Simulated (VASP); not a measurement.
# CmSe2 (C2/m) in VASP: single point with LDA+U

Aim: the single point of CmSe2 with LDA+U.

All numbers are computed with VASP 6.6.1; they aren't measurements. Logs are shortened: lines on timing, memory, paths and dates and some standing lists are left out, and cuts for length are marked.

## Step 1: The cell of the first run

The structure is monoclinic, space group C2/m (No. 12). The conventional cell has a = 8.588 Å, b = 4.609 Å, c = 4.650 Å, α = 90.00°, β = 122.63°, γ = 90.00°. Within 3.9 Å of Cm (site symmetry 2/m) lie 8 Se at 2.93 to 2.94 Å. Se (site symmetry m) has 4 Cm at 2.93 to 2.94 Å and 6 Se at 3.27 to 3.63 Å within 3.9 Å.

## Step 2: Single point, LDA+U, collinear spin

Input file INCAR:

```
PREC = Accurate
ENCUT = 520
EDIFF = 1E-7
ISMEAR = 0
SIGMA = 0.05
LREAL = F
LASPH = T
NELM = 150
ALGO = Normal
ISIF = 2
LWAVE = F
LCHARG = T
ISPIN = 2
MAGMOM = 6 0 0
LORBIT = 11
LMAXMIX = 6
LDAU = T
LDAUTYPE = 1
LDAUL = 3 -1
LDAUU = 4 0
LDAUJ = 0.9 0
LDAUPRINT = 1
LELF = T
LVHAR = T
NBANDS = 26
```

Input file KPOINTS:

```
Automatic mesh
0
Gamma
  5 5 5
```

Input file POSCAR:

```
CmSe2
1.0
    4.2128070212     -2.3044429019     -0.8321005462
    4.2128070212      2.3044429019     -0.8321005462
   -1.7007634356      0.0000000000      4.3273179084
Cm Se
1 2
Direct
    0.0000000000      0.0000000000      0.0000000000
    0.7512609187      0.7512609187      0.2519119483
    0.2487390813      0.2487390813      0.7480880517
```

Potentials or basis: VASP PAW LDA potentials, release 64 (Cm, Se).

Command:

```
$ cat potpaw_LDA.64/Cm/POTCAR potpaw_LDA.64/Se/POTCAR > POTCAR
$ mpirun -np 1 vasp_std > vasp.out
```

OUTCAR:

```text
PREC = Accurate
   ENCUT = 520
   EDIFF = 1E-7
   ISMEAR = 0
   LREAL = F
   LASPH = T
   NELM = 150
   ISIF = 2
   ISPIN = 2
   LORBIT = 11

 ion  position               nearest neighbor table
   1  0.000  0.000  0.000-   2 2.93   2 2.93   3 2.93   3 2.93   2 2.94   3 2.94   3 2.94   2 2.94

   2  0.751  0.751  0.252-   1 2.93   1 2.93   1 2.94   1 2.94
   3  0.249  0.249  0.748-   1 2.93   1 2.93   1 2.94   1 2.94

  LATTYP: Found a base centered monoclinic cell.
 ALAT       =     8.5883955002
 B/A-ratio  =     0.5366410762
 C/A-ratio  =     0.5413753760
 COS(beta)  =    -0.5392023627

  Lattice vectors:

 A1 = (   4.2128070212,  -2.3044429019,  -0.8321005462)
 A2 = (   4.2128070212,   2.3044429019,  -0.8321005462)
 A3 = (  -1.7007634356,   0.0000000000,   4.3273179084)

Analysis of symmetry for initial positions (statically):
=====================================================================
 Subroutine PRICEL returns:
 Original cell was already a primitive cell.

 Routine SETGRP: Setting up the symmetry group for a
 base centered monoclinic supercell.

 Subroutine GETGRP returns: Found  4 space group operations
 (whereof  4 operations were pure point group operations)
 out of a pool of  4 trial point group operations.

The static configuration has the point symmetry C_2h.

Analysis of symmetry for dynamics (positions and initial velocities):
=====================================================================
 Subroutine PRICEL returns:
 Original cell was already a primitive cell.

 Routine SETGRP: Setting up the symmetry group for a
 base centered monoclinic supercell.

 Subroutine GETGRP returns: Found  4 space group operations
 (whereof  4 operations were pure point group operations)
 out of a pool of  4 trial point group operations.

The dynamic configuration has the point symmetry C_2h.

Analysis of structural, dynamic, and magnetic symmetry:
=====================================================================
 Subroutine PRICEL returns:
 Original cell was already a primitive cell.

 Routine SETGRP: Setting up the symmetry group for a
 base centered monoclinic supercell.

 Subroutine GETGRP returns: Found  4 space group operations
 (whereof  4 operations were pure point group operations)
 out of a pool of  4 trial point group operations.

The overall configuration has the point symmetry C_2h.

 Subroutine INISYM returns: Found  4 space group operations
 (whereof  4 operations are pure point group operations),
 and found     1 'primitive' translations

----------------------------------------------------------------------------------------

                                     Primitive cell

  volume of cell :      77.4982

  direct lattice vectors                    reciprocal lattice vectors
     4.212807021 -2.304442902 -0.832100546     0.128674725 -0.216972180  0.050572958
     4.212807021  2.304442902 -0.832100546     0.128674725  0.216972180  0.050572958
    -1.700763436  0.000000000  4.327317908     0.049485761  0.000000000  0.250539386

  length of vectors
     4.873457849  4.873457849  4.649545843     0.257277546  0.257277546  0.255379765

[... 121 lines left out ...]
 maximum number of plane-waves:      2106
   NGX = 19   NGY = 19   NGZ = 17

atom =   1  type =  1  l = 3

 onsite density matrix

spin component  1

  0.9895 -0.0006  0.0006  0.0000  0.0000  0.0000  0.0000
 -0.0006  0.9886  0.0009  0.0000  0.0000  0.0000  0.0000
  0.0006  0.0009  0.9889  0.0000  0.0000  0.0000  0.0000
  0.0000  0.0000  0.0000  0.9844 -0.0040  0.0003 -0.0052
  0.0000  0.0000  0.0000 -0.0040  0.9869  0.0001 -0.0036
  0.0000  0.0000  0.0000  0.0003  0.0001  0.9883  0.0018
  0.0000  0.0000  0.0000 -0.0052 -0.0036  0.0018  0.9837

spin component  2

  0.0126  0.0026 -0.0023  0.0000  0.0000  0.0000  0.0000
  0.0026  0.0144 -0.0026  0.0000  0.0000  0.0000  0.0000
 -0.0023 -0.0026  0.0125  0.0000  0.0000  0.0000  0.0000
  0.0000  0.0000  0.0000  0.0358  0.0186 -0.0047  0.0235
  0.0000  0.0000  0.0000  0.0186  0.0247 -0.0010  0.0159
  0.0000  0.0000  0.0000 -0.0047 -0.0010  0.0169 -0.0048
  0.0000  0.0000  0.0000  0.0235  0.0159 -0.0048  0.0401

 occupancies and eigenvectors

  o =  0.0101  v =  0.0000  0.0000  0.0000  0.0000  0.0000  0.0000  0.0000  0.0000  0.0000  0.0000 -0.6391  0.7118 -0.2804  0.0792      0.0000  0.0000  0.0000  0.0000  0.0000  0.0000  0.0000  0.0000  0.0000  0.0000  0.0000  0.0000  0.0000  0.0000
  o =  0.0102  v =  0.0000  0.0000  0.0000  0.0000  0.0000  0.0000  0.0000 -0.6915 -0.0141 -0.7223  0.0000  0.0000  0.0000  0.0000      0.0000  0.0000  0.0000  0.0000  0.0000  0.0000  0.0000  0.0000  0.0000  0.0000  0.0000  0.0000  0.0000  0.0000
  o =  0.0109  v =  0.0000  0.0000  0.0000  0.0000  0.0000  0.0000  0.0000 -0.5016  0.7288  0.4660  0.0000  0.0000  0.0000  0.0000      0.0000  0.0000  0.0000  0.0000  0.0000  0.0000  0.0000  0.0000  0.0000  0.0000  0.0000  0.0000  0.0000  0.0000
  o =  0.0154  v =  0.0000  0.0000  0.0000  0.0000  0.0000  0.0000  0.0000  0.0000  0.0000  0.0000  0.4173  0.2105 -0.6002 -0.6491      0.0000  0.0000  0.0000  0.0000  0.0000  0.0000  0.0000  0.0000  0.0000  0.0000  0.0000  0.0000  0.0000  0.0000
  o =  0.0176  v =  0.0000  0.0000  0.0000  0.0000  0.0000  0.0000  0.0000  0.0000  0.0000  0.0000 -0.1892 -0.5060 -0.7408  0.3993      0.0000  0.0000  0.0000  0.0000  0.0000  0.0000  0.0000  0.0000  0.0000  0.0000  0.0000  0.0000  0.0000  0.0000
  o =  0.0184  v =  0.0000  0.0000  0.0000  0.0000  0.0000  0.0000  0.0000 -0.5198 -0.6846  0.5110  0.0000  0.0000  0.0000  0.0000      0.0000  0.0000  0.0000  0.0000  0.0000  0.0000  0.0000  0.0000  0.0000  0.0000  0.0000  0.0000  0.0000  0.0000
  o =  0.0744  v =  0.0000  0.0000  0.0000  0.0000  0.0000  0.0000  0.0000  0.0000  0.0000  0.0000 -0.6177 -0.4393  0.1115 -0.6426      0.0000  0.0000  0.0000  0.0000  0.0000  0.0000  0.0000  0.0000  0.0000  0.0000  0.0000  0.0000  0.0000  0.0000
  o =  0.9760  v =  0.0000  0.0000  0.0000 -0.6153 -0.4385  0.1143 -0.6451  0.0000  0.0000  0.0000  0.0000  0.0000  0.0000  0.0000      0.0000  0.0000  0.0000  0.0000  0.0000  0.0000  0.0000  0.0000  0.0000  0.0000  0.0000  0.0000  0.0000  0.0000
  o =  0.9875  v = -0.3821 -0.6891  0.6158  0.0000  0.0000  0.0000  0.0000  0.0000  0.0000  0.0000  0.0000  0.0000  0.0000  0.0000      0.0000  0.0000  0.0000  0.0000  0.0000  0.0000  0.0000  0.0000  0.0000  0.0000  0.0000  0.0000  0.0000  0.0000
  o =  0.9875  v =  0.0000  0.0000  0.0000  0.3408  0.3399  0.7695 -0.4198  0.0000  0.0000  0.0000  0.0000  0.0000  0.0000  0.0000      0.0000  0.0000  0.0000  0.0000  0.0000  0.0000  0.0000  0.0000  0.0000  0.0000  0.0000  0.0000  0.0000  0.0000
  o =  0.9897  v =  0.3283 -0.7241 -0.6066  0.0000  0.0000  0.0000  0.0000  0.0000  0.0000  0.0000  0.0000  0.0000  0.0000  0.0000      0.0000  0.0000  0.0000  0.0000  0.0000  0.0000  0.0000  0.0000  0.0000  0.0000  0.0000  0.0000  0.0000  0.0000
  o =  0.9898  v =  0.0000  0.0000  0.0000  0.6102 -0.7892  0.0592 -0.0351  0.0000  0.0000  0.0000  0.0000  0.0000  0.0000  0.0000      0.0000  0.0000  0.0000  0.0000  0.0000  0.0000  0.0000  0.0000  0.0000  0.0000  0.0000  0.0000  0.0000  0.0000
  o =  0.9899  v =  0.8639 -0.0296  0.5029  0.0000  0.0000  0.0000  0.0000  0.0000  0.0000  0.0000  0.0000  0.0000  0.0000  0.0000      0.0000  0.0000  0.0000  0.0000  0.0000  0.0000  0.0000  0.0000  0.0000  0.0000  0.0000  0.0000  0.0000  0.0000
  o =  0.9900  v =  0.0000  0.0000  0.0000 -0.3645 -0.2633  0.6256  0.6375  0.0000  0.0000  0.0000  0.0000  0.0000  0.0000  0.0000      0.0000  0.0000  0.0000  0.0000  0.0000  0.0000  0.0000  0.0000  0.0000  0.0000  0.0000  0.0000  0.0000  0.0000

 number of electron      30.0000001 magnetization       6.7410907

 Free energy of the ion-electron system (eV)
  ---------------------------------------------------
  ext. energy  EPLUGINS =         0.00000000
  ---------------------------------------------------
  free energy    TOTEN  =       -29.62866031 eV

  energy without entropy =      -29.62532379  energy(sigma->0) =      -29.62699205

 E-fermi :   5.5423     XC(G=0): -10.2700

 val. band max:        5.5282632625   @ k =  -0.2000   0.4000   0.2000
 cond. band min:       5.5534615596   @ k =  -0.4000   0.4000   0.4000
 fundamental gap:      0.0251982971
 Fermi energy:         5.5422714984

 spin component 1

 k-point     1 :       0.0000    0.0000    0.0000
  band No.  band energies     occupation
      1     -45.4832      1.00000
      2     -15.5797      1.00000
      3     -15.5780      1.00000
      4     -15.5767      1.00000
      5      -7.9416      1.00000
      6      -5.5629      1.00000
[... 1385 lines left out ...]
     25      12.4268      0.00000
     26      14.6186      0.00000

 [... further k-points ...]

------------------------ aborting loop because EDIFF is reached ----------------------------------------

  FORCE on cell =-STRESS in cart. coord.  units (eV):
  Direction    XX          YY          ZZ          XY          YZ          ZX
  --------------------------------------------------------------------------------------
  -------------------------------------------------------------------------------------
  Total        0.1393989     -0.0050081     -0.0190006      0.0000000      0.0000000      0.0717163
  in kB        2.8818973     -0.1035353     -0.3928137      0.0000000      0.0000000      1.4826445
  external PRESSURE =       0.7951828 kB  Pullay stress =       0.0000000 kB

 VOLUME and BASIS-vectors are now :
 -----------------------------------------------------------------------------
  energy-cutoff  :      520.00
  volume of cell :       77.50
      direct lattice vectors                 reciprocal lattice vectors
     4.212807021 -2.304442902 -0.832100546     0.128674725 -0.216972180  0.050572958
     4.212807021  2.304442902 -0.832100546     0.128674725  0.216972180  0.050572958
    -1.700763436  0.000000000  4.327317908     0.049485761  0.000000000  0.250539386

 POSITION                                       TOTAL-FORCE (eV/Angst)
 -----------------------------------------------------------------------------------
      0.00000      0.00000      0.00000        -0.000000      0.000000     -0.000000
      5.90139      0.00000     -0.16015        -0.006267      0.000000     -0.006554
      0.82346      0.00000      2.82326         0.006267      0.000000      0.006554
 -----------------------------------------------------------------------------------
    total drift:                               -0.000000      0.000000      0.000000

  FREE ENERGIE OF THE ION-ELECTRON SYSTEM (eV)
  ---------------------------------------------------
  free  energy   TOTEN  =       -29.6286603056 eV

  energy  without entropy=      -29.6253237908  energy(sigma->0) =      -29.62699205

 total charge

# of ion       s       p       d       f       tot
--------------------------------------------------
    1        2.159   6.230   0.725   7.048  16.162
    2        1.472   2.370   0.025   0.000   3.867
    3        1.472   2.370   0.025   0.000   3.867
--------------------------------------------------
tot          5.103  10.970   0.776   7.048  23.897

 magnetization (x)

# of ion       s       p       d       f       tot
--------------------------------------------------
    1        0.018  -0.147   0.092   6.740   6.704
    2       -0.002  -0.084   0.003   0.000  -0.084
    3       -0.002  -0.084   0.003   0.000  -0.084
--------------------------------------------------
tot          0.013  -0.316   0.098   6.740   6.536
```

It took 9.6 min on 1 thread of Intel Xeon Platinum 8259CL at 2.50GHz (Skylake/Cascade Lake), shared host; peak memory 0.29 GiB.

What came out:

- Free energy: -29.6287 eV
- Pressure: 0.1 GPa
- Largest force: 0.009 eV/Å
- Net moment: 6.74 μB per cell
- Site moments: Cm +6.70; Se -0.08 μB
- Valence electrons inside the program's atomic spheres: Cm 16.16; Se 3.87

Forces on the atoms (eV/Å):
```
Cm   0.000  0.000  0.000
Se  -0.006  0.000 -0.007
Se   0.006  0.000  0.007
```

Levels at points of the mesh, in eV from the Fermi level:
Spin up:
| k point | band 16 | band 17 | band 18 | band 19 | band 20 | band 21 | band 22 | band 23 |
| --- | --- | --- | --- | --- | --- | --- | --- | --- |
| (0.00, 0.00, 0.00) | -3.32 | -0.36 | 0.75 | 0.78 | 1.41 | 2.31 | 3.93 | 6.00 |
Spin down:
| k point | band 10 | band 11 | band 12 | band 13 | band 14 | band 15 |
| --- | --- | --- | --- | --- | --- | --- |
| (0.00, 0.00, 0.00) | -0.94 | 0.08 | 0.12 | 2.00 | 2.83 | 2.86 |

Eigenvalues of the final occupation matrices:
```tsv
site	spin	trace	eigenvalues
site 1 f	1	6.91	0.98 0.99 0.99 0.99 0.99 0.99 0.99
site 1 f	2	0.16	0.01 0.01 0.01 0.02 0.02 0.02 0.07
```

Caveat: the magnetic or orbital state may not be the lowest; spin-orbit coupling is left out, which moves the levels of the heavy elements.
